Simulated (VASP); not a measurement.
# Re3Br (P4/mmm) in VASP: a series of runs

Re3Br is run at these levels: PBE; tasks: single point, relaxation of cell and atoms.

Everything below comes from runs of VASP 6.6.1. Logs are shortened: lines on timing, memory, paths and dates and some standing lists are left out, and cuts for length are marked.

## Step 1: The cell of the first run

It takes space group P4/mmm (No. 123, tetragonal). Conventional cell: a = 4.625 Å, b = 4.625 Å, c = 2.929 Å, α = 90.00°, β = 90.00°, γ = 90.00°. Within 3.6 Å of Re (site symmetry mmm) lie 10 Re at 2.74 to 3.27 Å and 4 Br at 2.74 Å. Re (site symmetry 4/mmm) has 10 Re at 2.74 to 2.93 Å and 4 Br at 3.27 Å within 3.6 Å. Within 3.6 Å of Br (site symmetry 4/mmm) lie 12 Re at 2.74 to 3.27 Å and 2 Br at 2.93 Å.

The cell was generated, and may not be a known phase.

## Step 2: Single point, PBE

File INCAR:

```
ALGO = Normal
EDIFF = 1E-7
ENCUT = 520
GGA = PE
ISIF = 2
ISMEAR = 0
LASPH = T
LCHARG = F
LREAL = F
LWAVE = F
NBANDS = 22
NELM = 60
PREC = Accurate
SIGMA = 0.1
```

File KPOINTS:

```
k-points
0
Gamma
  10 10 16
```

File POSCAR:

```
Re3Br
1.0
    4.6246896169      0.0000000000      0.0000000000
    0.0000000000      4.6246896169      0.0000000000
    0.0000000000      0.0000000000      2.9286929688
Re Br
3 1
Direct
    0.5000000000      0.0000000000      0.5000000000
    0.0000000000      0.5000000000      0.5000000000
    0.5000000000      0.5000000000      0.0000000000
    0.0000000000      0.0000000000      0.0000000000
```

Potentials or basis: VASP PAW PBE potentials, release 64 (Re, Br).

The run is started by

```console
$ cat potpaw_PBE.64/Re/POTCAR potpaw_PBE.64/Br/POTCAR > POTCAR
$ mpirun -np 1 vasp_std > vasp.out
```

OUTCAR:

```text
EDIFF = 1E-7
   ENCUT = 520
   GGA = PE
   ISIF = 2
   ISMEAR = 0
   LASPH = T
   LREAL = F
   NELM = 60
   PREC = Accurate

 ion  position               nearest neighbor table
   1  0.500  0.000  0.500-   3 2.74   4 2.74   3 2.74   4 2.74   3 2.74   3 2.74   4 2.74   4 2.74
                             2 3.27   2 3.27   2 3.27   2 3.27
   2  0.000  0.500  0.500-   3 2.74   4 2.74   3 2.74   4 2.74   4 2.74   4 2.74   3 2.74   3 2.74
                             1 3.27   1 3.27   1 3.27   1 3.27
   3  0.500  0.500  0.000-   1 2.74   2 2.74   1 2.74   2 2.74   1 2.74   1 2.74   2 2.74   2 2.74

   4  0.000  0.000  0.000-   1 2.74   2 2.74   1 2.74   2 2.74   2 2.74   2 2.74   1 2.74   1 2.74

  LATTYP: Found a simple tetragonal cell.
 ALAT       =     4.6246896169
 C/A-ratio  =     0.6332734111

  Lattice vectors:

 A1 = (   4.6246896169,   0.0000000000,   0.0000000000)
 A2 = (   0.0000000000,   4.6246896169,   0.0000000000)
 A3 = (   0.0000000000,   0.0000000000,   2.9286929688)

Analysis of symmetry for initial positions (statically):
=====================================================================
 Subroutine PRICEL returns:
 Original cell was already a primitive cell.

 Routine SETGRP: Setting up the symmetry group for a
 simple tetragonal supercell.

 Subroutine GETGRP returns: Found 16 space group operations
 (whereof 16 operations were pure point group operations)
 out of a pool of 16 trial point group operations.

The static configuration has the point symmetry D_4h.

Analysis of symmetry for dynamics (positions and initial velocities):
=====================================================================
 Subroutine PRICEL returns:
 Original cell was already a primitive cell.

 Routine SETGRP: Setting up the symmetry group for a
 simple tetragonal supercell.

 Subroutine GETGRP returns: Found 16 space group operations
 (whereof 16 operations were pure point group operations)
 out of a pool of 16 trial point group operations.

The dynamic configuration has the point symmetry D_4h.

 Subroutine INISYM returns: Found 16 space group operations
 (whereof 16 operations are pure point group operations),
 and found     1 'primitive' translations

----------------------------------------------------------------------------------------

                                     Primitive cell

  volume of cell :      62.6382

  direct lattice vectors                    reciprocal lattice vectors
     4.624689617  0.000000000  0.000000000     0.216230727  0.000000000  0.000000000
     0.000000000  4.624689617  0.000000000     0.000000000  0.216230727  0.000000000
     0.000000000  0.000000000  2.928692969     0.000000000  0.000000000  0.341449244

  length of vectors
     4.624689617  4.624689617  2.928692969     0.216230727  0.216230727  0.341449244

  position of ions in fractional coordinates (direct lattice)
     0.500000000  0.000000000  0.500000000
     0.000000000  0.500000000  0.500000000
     0.500000000  0.500000000  0.000000000
     0.000000000  0.000000000  0.000000000

  ion indices of the primitive-cell ions
   primitive index   ion index
                 1           1
                 2           2
                 3           3
                 4           4

----------------------------------------------------------------------------------------

 KPOINTS: k-points

Automatic generation of k-mesh.
 Grid dimensions read from file:
 generate k-points for:   10   10   16

 Generating k-lattice:

  Cartesian coordinates                     Fractional coordinates (reciprocal lattice)
     0.021623073  0.000000000  0.000000000     0.100000000  0.000000000  0.000000000
     0.000000000  0.021623073  0.000000000     0.000000000  0.100000000  0.000000000
     0.000000000  0.000000000  0.021340578     0.000000000  0.000000000  0.062500000

  Length of vectors
     0.021623073  0.021623073  0.021340578

  Shift w.r.t. Gamma in fractional coordinates (k-lattice)
     0.000000000  0.000000000  0.000000000

 Subroutine IBZKPT returns following result:
 ===========================================

 Found    189 irreducible k-points:

 Following reciprocal coordinates:
            Coordinates               Weight
  0.000000  0.000000  0.000000      1.000000
  0.100000  0.000000  0.000000      4.000000
  0.200000  0.000000  0.000000      4.000000
  0.300000  0.000000  0.000000      4.000000
  0.400000  0.000000  0.000000      4.000000
  0.500000  0.000000  0.000000      2.000000
[... 16 lines left out ...]
  0.100000  0.000000  0.062500      8.000000
  0.200000  0.000000  0.062500      8.000000
 [... further k-points ...]
   k-points           NKPTS =    189   k-points in BZ     NKDIM =    189   number of bands    NBANDS=     22
   number of dos      NEDOS =    301   number of ions     NIONS =      4
   total plane-waves  NPLWV =  31104
   dimension x,y,z NGX =    36 NGY =   36 NGZ =   24
   dimension x,y,z NGXF=    72 NGYF=   72 NGZF=   48
   ions per type =               3   1
   NGX,Y,Z   is equivalent  to a cutoff of  12.94, 12.94, 13.62 a.u.
   NGXF,Y,Z  is equivalent  to a cutoff of  25.88, 25.88, 27.25 a.u.
 SYSTEM =  unknown system
   PREC   = accura    normal or accurate (medium, high low for compatibility)
   ISTART =      0    job   : 0-new  1-cont  2-samecut
   ICHARG =      2    charge: 1-file 2-atom 10-const
   ISPIN  =      1    spin polarized calculation?
   LNONCOLLINEAR =      F non collinear calculations
   LSORBIT =      F    spin-orbit coupling
   LASPH  =      T    aspherical Exc in radial PAW
   ENCUT  =  520.0 eV  38.22 Ry    6.18 a.u.   8.60  8.60  5.45*2*pi/ulx,y,z
   NELM   =     60;   NELMIN=  2; NELMDL= -5     # of ELM steps
   EDIFF  = 0.1E-06   stopping-criterion for ELM
   LREAL  =      F    real-space projection
   EDIFFG = 0.1E-05   stopping-criterion for IOM
   NSW    =      0    number of steps for IOM
   IBRION =     -1    ionic relax: 0-MD 1-quasi-New 2-CG
   NFREE  =      0    steps in history (QN), initial steepest desc. (CG)
   ISIF   =      2    stress and relaxation
   ISYM   =      2    0-nonsym 1-usesym 2-fastsym
   POTIM  = 0.5000    time-step for ionic-motion
   TEBEG  =    0.0;   TEEND  =   0.0 temperature during run
   PSTRESS=    0.0 pullay stress
   NELECT =      28.0000    total number of electrons
   NUPDOWN=      -1.0000    fix difference up-down
   EMIN   =  10.00;   EMAX   =-10.00  energy-range for DOS
   EFERMI =   0.00;   METHOD = LEGACY
   ISMEAR =     0;   SIGMA  =   0.10  broadening in eV -4-tet -1-fermi 0-gaus
   EFERMI_NEDOS =   21; number of points for ismear=-14 and -15
   IALGO  =     38    algorithm
   IMIX   =      4    mixing-type and parameters
     AMIX     =   0.40;   BMIX     =  1.00
     AMIX_MAG =   1.60;   BMIX_MAG =  1.00
  volume/ion in A,a.u.               =      15.66       105.68
  Fermi-wavevector in a.u.,A,eV,Ry     =   1.251741  2.365448 21.318366  1.566856
  Thomas-Fermi vector in A             =   2.385674
   LORBIT       =      0    0 simple, 1 ext, 2 COOP (PROOUT), +10 PAW based schemes
   GGA     = PE    functional components
   LHFCALC =     F    Hartree Fock is set to
   AEXX    =    0.0000 exact exchange contribution
   IVDW    =     0    specifies the selected vdW correction
   LEPSILON=     F    determine dielectric tensor
   LRPA    =     F    only Hartree local field effects (RPA)
 non-spin polarized calculation
 Gauss-broadening in eV      SIGMA  =   0.10
  energy-cutoff  :      520.00
  volume of cell :       62.64
 maximum number of plane-waves:      1708
 NGX is ok and might be reduce to    36

 number of electron      28.0000002 magnetization

 Free energy of the ion-electron system (eV)
  ---------------------------------------------------
  ext. energy  EPLUGINS =         0.00000000
  ---------------------------------------------------
  free energy    TOTEN  =       -34.20773154 eV

  energy without entropy =      -34.18881322  energy(sigma->0) =      -34.19827238

 E-fermi :   8.5378     XC(G=0): -13.0258

 val. band max:        8.5361766608   @ k =   0.5000   0.0000   0.3125
 cond. band min:       8.5403261809   @ k =   0.3000   0.0000   0.1875
 fundamental gap:      0.0041495201
 Fermi energy:         8.5378437829

 k-point     1 :       0.0000    0.0000    0.0000
  band No.  band energies     occupation
      1     -10.8154      2.00000
      2       0.2467      2.00000
      3       1.2905      2.00000
      4       1.2905      2.00000
      5       2.4625      2.00000
      6       2.9289      2.00000
[... 14 lines left out ...]
     21      12.3556      0.00000
     22      12.3556      0.00000

 k-point     2 :       0.1000    0.0000    0.0000
  band No.  band energies     occupation
      1     -10.7913      2.00000
      2       0.0912      2.00000
      3       1.1850      2.00000
      4       1.1923      2.00000
      5       2.6653      2.00000
      6       3.0675      2.00000
[... 14 lines left out ...]
     21      12.0808      0.00000
     22      12.3547      0.00000

 k-point     3 :       0.2000    0.0000    0.0000
  band No.  band energies     occupation
      1     -10.7270      2.00000
      2      -0.3869      2.00000
      3       0.9730      2.00000
      4       1.3046      2.00000
      5       2.9313      2.00000
      6       3.4092      2.00000
[... 14 lines left out ...]
     21      12.1929      0.00000
     22      12.3525      0.00000
[... 476 lines left out ...]
 k-point    23 :       0.1000    0.0000    0.0625
  band No.  band energies     occupation
      1     -10.7421      2.00000
      2       0.1727      2.00000
      3       1.1660      2.00000
      4       1.2212      2.00000
      5       2.7694      2.00000
      6       3.1211      2.00000
[... 14 lines left out ...]
     21      12.7522      0.00000
     22      13.2114      0.00000

 k-point    24 :       0.2000    0.0000    0.0625
  band No.  band energies     occupation
      1     -10.6798      2.00000
      2      -0.3232      2.00000
      3       0.9637      2.00000
      4       1.3811      2.00000
      5       3.0340      2.00000
      6       3.4201      2.00000
[... 14 lines left out ...]
     21      11.8994      0.00000
     22      13.3177      0.00000

 [... further k-points ...]

------------------------ aborting loop because EDIFF is reached ----------------------------------------

  FORCE on cell =-STRESS in cart. coord.  units (eV):
  Direction    XX          YY          ZZ          XY          YZ          ZX
  --------------------------------------------------------------------------------------
  -------------------------------------------------------------------------------------
  Total       -0.0646001     -0.0646001      0.0186903      0.0000000      0.0000000     -0.0000000
  in kB       -1.6523601     -1.6523601      0.4780672      0.0000000      0.0000000     -0.0000000
  external PRESSURE =      -0.9422177 kB  Pullay stress =       0.0000000 kB

 VOLUME and BASIS-vectors are now :
 -----------------------------------------------------------------------------
  energy-cutoff  :      520.00
  volume of cell :       62.64
      direct lattice vectors                 reciprocal lattice vectors
     4.624689617  0.000000000  0.000000000     0.216230727  0.000000000  0.000000000
     0.000000000  4.624689617  0.000000000     0.000000000  0.216230727  0.000000000
     0.000000000  0.000000000  2.928692969     0.000000000  0.000000000  0.341449244

 POSITION                                       TOTAL-FORCE (eV/Angst)
 -----------------------------------------------------------------------------------
      2.31234      0.00000      1.46435         0.000000      0.000000      0.000000
      0.00000      2.31234      1.46435         0.000000      0.000000      0.000000
      2.31234      2.31234      0.00000         0.000000      0.000000      0.000000
      0.00000      0.00000      0.00000         0.000000      0.000000      0.000000
 -----------------------------------------------------------------------------------
    total drift:                                0.000000      0.000000      0.000000

  FREE ENERGIE OF THE ION-ELECTRON SYSTEM (eV)
  ---------------------------------------------------
  free  energy   TOTEN  =       -34.2077315403 eV

  energy  without entropy=      -34.1888132231  energy(sigma->0) =      -34.19827238
```

It took 8 min on 1 thread of Intel Xeon 8259CL, shared host; peak memory 0.36 GiB.

Results:

```yaml
Free_energy: -34.2077 eV
Pressure: -0.1 GPa
Band_gap_on_the_k_mesh: zero (bands 14 and 15 overlap by 1.47 eV)
```

Caveat: spin-orbit coupling is left out, which moves the levels of the heavy elements.

## Step 3: Relaxation of cell and atoms, PBE

File INCAR:

```
SYSTEM = Re3Br
PREC     = Accurate       ! precision mode
ENCUT    = 600            ! plane-wave cutoff, eV
EDIFF    = 1E-7           ! SCF threshold, eV
ISMEAR   = 0              ! smearing method
SIGMA    = 0.1            ! smearing width, eV
LREAL    = .False.        ! projectors in reciprocal space
LASPH    = .True.         ! aspherical terms in the spheres
NELM     = 100            ! most SCF steps
ALGO     = Normal         ! electronic algorithm
ISIF     = 3              ! what is computed and relaxed
LWAVE    = .False.        ! write WAVECAR
LCHARG   = .False.        ! write CHGCAR
GGA      = PE             ! functional
IBRION   = 2              ! ionic algorithm
NSW      = 100            ! ionic steps
EDIFFG   = -0.01          ! ionic threshold
```

File KPOINTS:

```
Automatic mesh
0
Gamma
  10 10 16
  0 0 0
```

File POSCAR:

```
Re3Br
1.0
    4.6101890856      0.0000000000      0.0000000000
    0.0000000000      4.6101890856      0.0000000000
    0.0000000000      0.0000000000      2.9464422500
Re Br
3 1
Direct
    0.5000000000      0.0000000000      0.5000000000
    0.0000000000      0.5000000000      0.5000000000
    0.5000000000      0.5000000000      0.0000000000
    0.0000000000      0.0000000000      0.0000000000
```

Potentials or basis: VASP PAW PBE potentials, release 64 (Re, Br).

The run is started by

```console
$ cat potpaw_PBE.64/Re/POTCAR potpaw_PBE.64/Br/POTCAR > POTCAR
$ mpirun -np 1 vasp_std > vasp.out
```

OUTCAR:

```text
SYSTEM = Re3Br
   PREC = Accurate
   ENCUT = 600
   EDIFF = 1E-7
   ISMEAR = 0
   LREAL = .False.
   LASPH = .True.
   NELM = 100
   ISIF = 3
   GGA = PE
   IBRION = 2
   NSW = 100
   EDIFFG = -0.01

 ion  position               nearest neighbor table
   1  0.500  0.000  0.500-   3 2.74   4 2.74   3 2.74   4 2.74   3 2.74   3 2.74   4 2.74   4 2.74
                             2 3.26   2 3.26   2 3.26   2 3.26
   2  0.000  0.500  0.500-   3 2.74   4 2.74   3 2.74   4 2.74   4 2.74   4 2.74   3 2.74   3 2.74
                             1 3.26   1 3.26   1 3.26   1 3.26
   3  0.500  0.500  0.000-   1 2.74   2 2.74   1 2.74   2 2.74   1 2.74   1 2.74   2 2.74   2 2.74

   4  0.000  0.000  0.000-   1 2.74   2 2.74   1 2.74   2 2.74   2 2.74   2 2.74   1 2.74   1 2.74

  LATTYP: Found a simple tetragonal cell.
 ALAT       =     4.6101890856
 C/A-ratio  =     0.6391152717

[... 345 lines left out ...]

  energy without entropy =      -34.19186305  energy(sigma->0) =      -34.20129986

 E-fermi :   8.5445     XC(G=0): -13.0277

 val. band max:        8.5439059338   @ k =   0.5000   0.0000   0.3125
 cond. band min:       8.5458527219   @ k =   0.3000   0.0000   0.0000
 fundamental gap:      0.0019467881
 Fermi energy:         8.5445021153

 k-point     1 :       0.0000    0.0000    0.0000
  band No.  band energies     occupation
      1     -10.8111      2.00000
      2       0.2501      2.00000
      3       1.2966      2.00000
      4       1.2966      2.00000
      5       2.4671      2.00000
      6       2.9319      2.00000
[... 481 lines left out ...]
      5       3.0389      2.00000
      6       3.4247      2.00000
[... 10 lines left out ...]
     17       9.0630      0.00000
     18       9.9333      0.00000

 [... further k-points ...]

------------------------ aborting loop because EDIFF is reached ----------------------------------------

  FORCE on cell =-STRESS in cart. coord.  units (eV):
  Direction    XX          YY          ZZ          XY          YZ          ZX
  --------------------------------------------------------------------------------------
  -------------------------------------------------------------------------------------
  Total        0.0136529      0.0136529      0.0083388      0.0000000      0.0000000     -0.0000000
  in kB        0.3493399      0.3493399      0.2133686      0.0000000      0.0000000     -0.0000000
  external PRESSURE =       0.3040162 kB  Pullay stress =       0.0000000 kB
[... 19 lines left out ...]
  FREE ENERGIE OF THE ION-ELECTRON SYSTEM (eV)
  ---------------------------------------------------
  free  energy   TOTEN  =       -34.2107366724 eV

  energy  without entropy=      -34.1918630525  energy(sigma->0) =      -34.20129986

 reached required accuracy - stopping structural energy minimisation
```

Run time: 26 min. Hardware: 1 thread of Intel Xeon 8259CL, shared host; peak memory 0.4 GiB.

What came out:

| Item | Value |
| --- | --- |
| Free energy | -34.2107 eV |
| Relaxed volume | 15.65 Å³/atom |
| Relaxed cell | a = 4.622 Å, b = 4.622 Å, c = 2.931 Å, α = 90.00°, β = 90.00°, γ = 90.00° |
| Space group after relaxing (to 0.1 Å) | P4/mmm (No. 123) |
| Energy gained by relaxing | 0.4 meV/atom |
| Ionic steps | 5 |
| Pressure after relaxing | 0.0 GPa |
| Band gap on the k mesh | zero (bands 14 and 15 overlap by 1.48 eV) |

Step by step:
```tsv
step	energy change (eV)	largest force (eV/Å)	pressure (GPa)	volume (Å³)
1	0.0000	0.0000	-0.16	62.62
2	-0.0014	0.0000	0.59	62.48
3	-0.0015	0.0000	0.49	62.50
4	-0.0009	0.0000	-0.87	62.86
5	-0.0017	0.0000	0.03	62.62
```

Final structure:
```
Re Br
1.0
     4.62228    0.00000    0.00000
     0.00000    4.62228    0.00000
     0.00000    0.00000    2.93071
Re Br
3 1
Cartesian
  2.3111 0.0000 1.4654
  0.0000 2.3111 1.4654
  2.3111 2.3111 0.0000
  0.0000 0.0000 0.0000
```

Levels at points of the mesh, in eV from the Fermi level:
| k point | band 11 | band 12 | band 13 | band 14 | band 15 | band 16 | band 17 | band 18 |
| --- | --- | --- | --- | --- | --- | --- | --- | --- |
| (0.00, 0.00, 0.00) | -1.92 | -1.44 | -0.17 | -0.17 | 0.35 | 0.57 | 0.91 | 1.60 |
| (0.50, 0.00, 0.00) | -1.90 | -1.53 | -0.70 | -0.65 | -0.48 | -0.20 | 0.04 | 1.34 |
| (0.50, 0.50, 0.00) | -1.98 | -1.58 | -0.70 | -0.06 | -0.06 | 0.43 | 0.46 | 0.66 |
| (0.00, 0.00, 0.50) | -2.57 | -2.17 | -1.50 | -0.32 | 1.16 | 1.90 | 2.05 | 2.33 |
| (0.50, 0.00, 0.50) | -2.18 | -2.11 | -0.61 | -0.08 | 0.27 | 1.51 | 1.82 | 2.29 |
| (0.50, 0.50, 0.50) | -2.97 | -2.47 | 0.44 | 1.00 | 1.00 | 1.52 | 2.72 | 2.93 |

Caveat: spin-orbit coupling is left out, which moves the levels of the heavy elements.
